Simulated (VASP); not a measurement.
The system is GaN.

```
Ga N
1.0
     3.04882    0.00000    0.00000
    -1.52441    2.64036    0.00000
     0.00000    0.00000    5.18363
Ga N
2 2
Direct
  0.33333 0.66667 0.00337
  0.66667 0.33333 0.50337
  0.33333 0.66667 0.37163
  0.66667 0.33333 0.87163
```

This cell differs from its parent crystal: biaxial xy strain -4.2%.

Base run:

- Program: VASP 6.6.1
- Functional: PBE
- Potentials or basis: VASP PAW PBE potentials, release 64 (Ga_d, N)
- Cutoff: 520 eV
- k mesh: 12 × 12 × 6
- Occupations: fermi-dirac, width 0.02 eV
- Spin: no spin polarisation

Its results: band gap on the k mesh 2.28 eV; pressure 26.5 GPa; largest force 0.040 eV/Å.

**Question.** The run is repeated on the same cell with these changes: functional from PBE to r2SCAN; occupations from fermi-dirac, width 0.02 eV to gaussian, width 0.01 eV. What comes out?

**Answer.** Band gap on the k mesh 2.69 eV; pressure 21.6 GPa; largest force 0.020 eV/Å.

Caveats: the stress differs along the axes, from 17 to 31 GPa (at least some runs); the stress differs along the axes, from 12 to 27 GPa (at least some runs); the PAW data sets were made with another functional, which shifts forces and pressure a little (at least some runs).

Wall time of the runs with 4 atoms in the input: PBE single point, 2.2 min; r2SCAN single point, 8 min. They ran on one MPI rank of Intel Xeon 8259CL. Launch command: `mpirun -np 1 vasp_std > vasp.out`. The times give a sense of scale, and aren't a controlled comparison. The hosts were shared with other jobs, which can slow a run.
